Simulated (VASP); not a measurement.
# BaTe (Fm-3m) in VASP: further runs

Runs on BaTe. Level: PBE. Tasks: single point.

Program: VASP 6.6.1. These are calculated values, not measurements. Logs are shortened: lines on timing, memory, paths and dates and some standing lists are left out, and cuts for length are marked.

## (1) The cell of the first run

The structure is cubic, space group Fm-3m (No. 225). The conventional cell has a = 7.186 Å, b = 7.186 Å, c = 7.186 Å, α = 90.00°, β = 90.00°, γ = 90.00°. Within 4.7 Å of Ba (site symmetry m-3m) lie 6 Te at 3.59 Å. Within 4.7 Å of Te (site symmetry m-3m) lie 6 Ba at 3.59 Å.

## (2) Single point, PBE (Mg replaced by Ba, lengths x 1.159, strained)

Contents of INCAR:

```
  PREC = Accurate
  ENCUT = 500
  EDIFF = 1E-6
  ISMEAR = 0
  SIGMA = 0.1
  LREAL = F
  LASPH = T
  NELM = 120
  ALGO = Normal
  ISIF = 2
  LWAVE = F
  LCHARG = F
  GGA = PE
  NBANDS = 15
  GGA_COMPAT = F
```

Contents of KPOINTS:

```
Automatic mesh
0
Gamma
  4 4 4
```

Contents of POSCAR:

```
BaTe
1.0
    0.0000000000      3.5929200529      3.5929200529
    3.5929200529      0.0000000000      3.5929200529
    3.5929200529      3.5929200529      0.0000000000
Ba Te
1 1
Direct
    0.0000000000      0.0000000000      0.0000000000
    0.5000000000      0.5000000000      0.5000000000
```

Potentials or basis: VASP PAW PBE potentials, release 64 (Ba_sv, Te).

Run with:

```sh
$ cat potpaw_PBE.64/Ba_sv/POTCAR potpaw_PBE.64/Te/POTCAR > POTCAR
$ mpirun -np 1 vasp_std > vasp.out
```

OUTCAR:

```text
PREC = Accurate
   ENCUT = 500
   EDIFF = 1E-6
   ISMEAR = 0
   LREAL = F
   LASPH = T
   NELM = 120
   ISIF = 2
   GGA = PE

 ion  position               nearest neighbor table
   1  0.000  0.000  0.000-   2 3.59   2 3.59   2 3.59   2 3.59   2 3.59   2 3.59
   2  0.500  0.500  0.500-   1 3.59   1 3.59   1 3.59   1 3.59   1 3.59   1 3.59

  LATTYP: Found a face centered cubic cell.
 ALAT       =     7.1858401058

  Lattice vectors:

 A1 = (   0.0000000000,   3.5929200529,   3.5929200529)
 A2 = (   3.5929200529,   0.0000000000,   3.5929200529)
 A3 = (   3.5929200529,   3.5929200529,   0.0000000000)

Analysis of symmetry for initial positions (statically):
=====================================================================
 Subroutine PRICEL returns:
 Original cell was already a primitive cell.

 Routine SETGRP: Setting up the symmetry group for a
 face centered cubic supercell.

 Subroutine GETGRP returns: Found 48 space group operations
 (whereof 48 operations were pure point group operations)
 out of a pool of 48 trial point group operations.

The static configuration has the point symmetry O_h .

Analysis of symmetry for dynamics (positions and initial velocities):
=====================================================================
 Subroutine PRICEL returns:
 Original cell was already a primitive cell.

 Routine SETGRP: Setting up the symmetry group for a
 face centered cubic supercell.

 Subroutine GETGRP returns: Found 48 space group operations
 (whereof 48 operations were pure point group operations)
 out of a pool of 48 trial point group operations.

The dynamic configuration has the point symmetry O_h .

 Subroutine INISYM returns: Found 48 space group operations
 (whereof 48 operations are pure point group operations),
 and found     1 'primitive' translations

----------------------------------------------------------------------------------------

                                     Primitive cell

  volume of cell :      92.7625

  direct lattice vectors                    reciprocal lattice vectors
     0.000000000  3.592920053  3.592920053    -0.139162573  0.139162573  0.139162573
     3.592920053  0.000000000  3.592920053     0.139162573 -0.139162573  0.139162573
     3.592920053  3.592920053  0.000000000     0.139162573  0.139162573 -0.139162573

  length of vectors
     5.081156267  5.081156267  5.081156267     0.241036647  0.241036647  0.241036647

  position of ions in fractional coordinates (direct lattice)
     0.000000000  0.000000000  0.000000000
     0.500000000  0.500000000  0.500000000

  ion indices of the primitive-cell ions
   primitive index   ion index
                 1           1
                 2           2

----------------------------------------------------------------------------------------

 KPOINTS: Automatic mesh

Automatic generation of k-mesh.
 Grid dimensions read from file:
 generate k-points for:    4    4    4

 Generating k-lattice:

  Cartesian coordinates                     Fractional coordinates (reciprocal lattice)
    -0.034790643  0.034790643  0.034790643     0.250000000  0.000000000  0.000000000
     0.034790643 -0.034790643  0.034790643     0.000000000  0.250000000  0.000000000
     0.034790643  0.034790643 -0.034790643     0.000000000  0.000000000  0.250000000

  Length of vectors
     0.060259162  0.060259162  0.060259162

  Shift w.r.t. Gamma in fractional coordinates (k-lattice)
     0.000000000  0.000000000  0.000000000

 Subroutine IBZKPT returns following result:
 ===========================================

 Found      8 irreducible k-points:

 Following reciprocal coordinates:
            Coordinates               Weight
  0.000000  0.000000  0.000000      1.000000
  0.250000  0.000000  0.000000      8.000000
  0.500000  0.000000  0.000000      4.000000
  0.250000  0.250000  0.000000      6.000000
  0.500000  0.250000  0.000000     24.000000
 -0.250000  0.250000  0.000000     12.000000
  0.500000  0.500000  0.000000      3.000000
 -0.250000  0.500000  0.250000      6.000000
   k-points           NKPTS =      8   k-points in BZ     NKDIM =      8   number of bands    NBANDS=     15
   number of dos      NEDOS =    301   number of ions     NIONS =      2
   total plane-waves  NPLWV =  64000
   dimension x,y,z NGX =    40 NGY =   40 NGZ =   40
   dimension x,y,z NGXF=    80 NGYF=   80 NGZF=   80
   ions per type =               1   1
   NGX,Y,Z   is equivalent  to a cutoff of  13.09, 13.09, 13.09 a.u.
   NGXF,Y,Z  is equivalent  to a cutoff of  26.17, 26.17, 26.17 a.u.
 SYSTEM =  unknown system
   PREC   = accura    normal or accurate (medium, high low for compatibility)
   ISTART =      0    job   : 0-new  1-cont  2-samecut
   ICHARG =      2    charge: 1-file 2-atom 10-const
   ISPIN  =      1    spin polarized calculation?
   LNONCOLLINEAR =      F non collinear calculations
   LSORBIT =      F    spin-orbit coupling
   LASPH  =      T    aspherical Exc in radial PAW
   ENCUT  =  500.0 eV  36.75 Ry    6.06 a.u.   9.26  9.26  9.26*2*pi/ulx,y,z
   NELM   =    120;   NELMIN=  2; NELMDL= -5     # of ELM steps
   EDIFF  = 0.1E-05   stopping-criterion for ELM
   LREAL  =      F    real-space projection
   EDIFFG = 0.1E-04   stopping-criterion for IOM
   NSW    =      0    number of steps for IOM
   IBRION =     -1    ionic relax: 0-MD 1-quasi-New 2-CG
   NFREE  =      0    steps in history (QN), initial steepest desc. (CG)
   ISIF   =      2    stress and relaxation
   ISYM   =      2    0-nonsym 1-usesym 2-fastsym
   POTIM  = 0.5000    time-step for ionic-motion
   TEBEG  =    0.0;   TEEND  =   0.0 temperature during run
   PSTRESS=    0.0 pullay stress
   NELECT =      16.0000    total number of electrons
   NUPDOWN=      -1.0000    fix difference up-down
   EMIN   =  10.00;   EMAX   =-10.00  energy-range for DOS
   EFERMI =   0.00;   METHOD = LEGACY
   ISMEAR =     0;   SIGMA  =   0.10  broadening in eV -4-tet -1-fermi 0-gaus
   EFERMI_NEDOS =   21; number of points for ismear=-14 and -15
   IALGO  =     38    algorithm
   IMIX   =      4    mixing-type and parameters
     AMIX     =   0.40;   BMIX     =  1.00
     AMIX_MAG =   1.60;   BMIX_MAG =  1.00
  volume/ion in A,a.u.               =      46.38       313.00
  Fermi-wavevector in a.u.,A,eV,Ry     =   0.911291  1.722091 11.298986  0.830452
  Thomas-Fermi vector in A             =   2.035554
   LORBIT       =      0    0 simple, 1 ext, 2 COOP (PROOUT), +10 PAW based schemes
   GGA     = PE    functional components
   LHFCALC =     F    Hartree Fock is set to
   AEXX    =    0.0000 exact exchange contribution
   IVDW    =     0    specifies the selected vdW correction
   LEPSILON=     F    determine dielectric tensor
   LRPA    =     F    only Hartree local field effects (RPA)
 non-spin polarized calculation
 Gauss-broadening in eV      SIGMA  =   0.10
  energy-cutoff  :      500.00
  volume of cell :       92.76
 maximum number of plane-waves:      2397
 NGX is ok and might be reduce to    40
   NGX = 19   NGY = 19   NGZ = 19

 number of electron      16.0000000 magnetization

 Free energy of the ion-electron system (eV)
  ---------------------------------------------------
  ext. energy  EPLUGINS =         0.00000000
  ---------------------------------------------------
  free energy    TOTEN  =        -8.60937132 eV

  energy without entropy =       -8.60937132  energy(sigma->0) =       -8.60937132

 E-fermi :   2.2430     XC(G=0):  -7.9334

 val. band max:        1.8109965148   @ k =   0.0000   0.0000   0.0000
 cond. band min:       3.4804439598   @ k =   0.5000   0.5000   0.0000
 fundamental gap:      1.6694474450
 Fermi energy:         2.2430175198

 k-point     1 :       0.0000    0.0000    0.0000
  band No.  band energies     occupation
      1     -25.4345      2.00000
      2     -10.5654      2.00000
      3     -10.5654      2.00000
      4     -10.5654      2.00000
      5      -7.5633      2.00000
      6       1.8110      2.00000
      7       1.8110      2.00000
      8       1.8110      2.00000
      9       4.4242      0.00000
     10       4.7652      0.00000
     11       4.7652      0.00000
     12       4.7652      0.00000
     13       5.3026      0.00000
     14       5.3026      0.00000
     15       8.7764      0.00000

 k-point     2 :       0.2500    0.0000    0.0000
  band No.  band energies     occupation
      1     -25.4303      2.00000
      2     -10.7152      2.00000
      3     -10.5703      2.00000
      4     -10.5703      2.00000
      5      -7.2905      2.00000
      6       0.5634      2.00000
      7       1.2333      2.00000
      8       1.2333      2.00000
      9       4.8970      0.00000
     10       5.4150      0.00000
     11       5.4150      0.00000
     12       6.2724      0.00000
     13       6.6615      0.00000
     14       6.6615      0.00000
     15       9.7663      0.00000

 k-point     3 :       0.5000    0.0000    0.0000
  band No.  band energies     occupation
      1     -25.4261      2.00000
      2     -10.8475      2.00000
      3     -10.5751      2.00000
      4     -10.5751      2.00000
      5      -7.0234      2.00000
      6      -0.2208      2.00000
      7       0.8292      2.00000
      8       0.8292      2.00000
      9       5.8862      0.00000
     10       6.3671      0.00000
     11       6.5155      0.00000
     12       6.5155      0.00000
     13       8.5656      0.00000
     14       8.5656      0.00000
     15       8.7629      0.00000
[... 55 lines left out ...]
 k-point     7 :       0.5000    0.5000    0.0000
  band No.  band energies     occupation
      1     -25.4233      2.00000
      2     -10.7137      2.00000
      3     -10.6252      2.00000
      4     -10.6252      2.00000
      5      -7.3798      2.00000
      6       0.7108      2.00000
      7       1.4324      2.00000
      8       1.4324      2.00000
      9       3.4804      0.00000
     10       6.0977      0.00000
     11       6.1171      0.00000
     12       7.0464      0.00000
     13       7.2677      0.00000
     14       7.2677      0.00000
     15       9.2796      0.00000

 k-point     8 :      -0.2500    0.5000    0.2500
  band No.  band energies     occupation
      1     -25.4233      2.00000
      2     -10.6695      2.00000
      3     -10.6695      2.00000
      4     -10.6645      2.00000
      5      -7.2420      2.00000
      6       0.6654      2.00000
      7       0.9143      2.00000
      8       0.9143      2.00000
      9       5.2855      0.00000
     10       5.2855      0.00000
     11       6.3958      0.00000
     12       6.6322      0.00000
     13       7.2771      0.00000
     14       9.3343      0.00000
     15       9.5615      0.00000

------------------------ aborting loop because EDIFF is reached ----------------------------------------

  FORCE on cell =-STRESS in cart. coord.  units (eV):
  Direction    XX          YY          ZZ          XY          YZ          ZX
  --------------------------------------------------------------------------------------
  -------------------------------------------------------------------------------------
  Total       -0.5881734     -0.5881734     -0.5881734     -0.0000000      0.0000000     -0.0000000
  in kB      -10.1588208    -10.1588208    -10.1588208     -0.0000000      0.0000000     -0.0000000
  external PRESSURE =     -10.1588208 kB  Pullay stress =       0.0000000 kB

 VOLUME and BASIS-vectors are now :
 -----------------------------------------------------------------------------
  energy-cutoff  :      500.00
  volume of cell :       92.76
      direct lattice vectors                 reciprocal lattice vectors
     0.000000000  3.592920053  3.592920053    -0.139162573  0.139162573  0.139162573
     3.592920053  0.000000000  3.592920053     0.139162573 -0.139162573  0.139162573
     3.592920053  3.592920053  0.000000000     0.139162573  0.139162573 -0.139162573

 POSITION                                       TOTAL-FORCE (eV/Angst)
 -----------------------------------------------------------------------------------
      0.00000      0.00000      0.00000         0.000000     -0.000000      0.000000
      3.59292      3.59292      3.59292        -0.000000      0.000000      0.000000
 -----------------------------------------------------------------------------------
    total drift:                                0.000000     -0.000000     -0.000000

  FREE ENERGIE OF THE ION-ELECTRON SYSTEM (eV)
  ---------------------------------------------------
  free  energy   TOTEN  =        -8.6093713244 eV

  energy  without entropy=       -8.6093713244  energy(sigma->0) =       -8.60937132
```

Run time: 9.7 s. Hardware: 1 thread of Intel Xeon Platinum 8488C (Sapphire Rapids), shared host; peak memory 0.23 GiB.

Results:

```
Free energy            : -8.6094 eV
Pressure               : -1.0 GPa
Band gap on the k mesh : 1.67 eV, indirect (least direct gap 2.05 eV)
```

Caveat: the cell differs from its parent crystal (Mg replaced by Ba, lengths x 1.159, strained); spin-orbit coupling is left out, which moves the levels of the heavy elements. A k mesh can miss the band edges.

## (3) Single point, PBE (Mg replaced by Ba, lengths x 1.159, strained)

Contents of INCAR:

```
SYSTEM = BaTe
PREC     = Accurate       ! precision mode
ENCUT    = 500            ! plane-wave cutoff, eV
EDIFF    = 1E-6           ! SCF threshold, eV
ISMEAR   = 0              ! smearing method
SIGMA    = 0.02           ! smearing width, eV
LREAL    = .FALSE.        ! projectors in reciprocal space
LASPH    = .TRUE.         ! aspherical terms in the spheres
NELM     = 120            ! most SCF steps
ALGO     = Normal         ! electronic algorithm
ISIF     = 2              ! what is computed and relaxed
LWAVE    = .FALSE.        ! write WAVECAR
LCHARG   = .TRUE.         ! write CHGCAR
GGA      = PE             ! functional
LELF     = .TRUE.         ! ELF
LVHAR    = .TRUE.       
NBANDS   = 15             ! bands
GGA_COMPAT= .FALSE.
```

Contents of KPOINTS:

```
regular mesh
0
G
  8 8 8
  0 0 0
```

POSCAR is that of step 2.

Potentials or basis: VASP PAW PBE potentials, release 64 (Ba_sv, Te).

Run with:

```sh
$ cat potpaw_PBE.64/Ba_sv/POTCAR potpaw_PBE.64/Te/POTCAR > POTCAR
$ mpirun -np 1 vasp_std > vasp.out
```

It took 28 s on 1 thread of Intel Xeon Platinum 8488C (Sapphire Rapids), shared host; peak memory 0.26 GiB.

Results (log left out):

```yaml
Free_energy: -8.6169 eV
Pressure: -1.1 GPa
Band_gap_on_the_k_mesh: 1.68 eV, indirect (least direct gap 2.05 eV)
```

Levels at points of the mesh, in eV from the valence-band top:
| k point | band 4 | band 5 | band 6 | band 7 | band 8 | band 9 | band 10 | band 11 | band 12 | band 13 |
| --- | --- | --- | --- | --- | --- | --- | --- | --- | --- | --- |
| (0.00, 0.00, 0.00) | -12.37 | -9.38 | 0.00 | 0.00 | 0.00 | 2.62 | 2.96 | 2.96 | 2.96 | 3.50 |
| (0.50, 0.00, 0.00) | -12.38 | -8.84 | -2.03 | -0.98 | -0.98 | 4.08 | 4.56 | 4.71 | 4.71 | 6.76 |
| (0.50, 0.50, 0.00) | -12.43 | -9.19 | -1.10 | -0.38 | -0.38 | 1.68 | 4.29 | 4.31 | 5.24 | 5.47 |

Caveat: the cell differs from its parent crystal (Mg replaced by Ba, lengths x 1.159, strained); spin-orbit coupling is left out, which moves the levels of the heavy elements. A k mesh can miss the band edges.
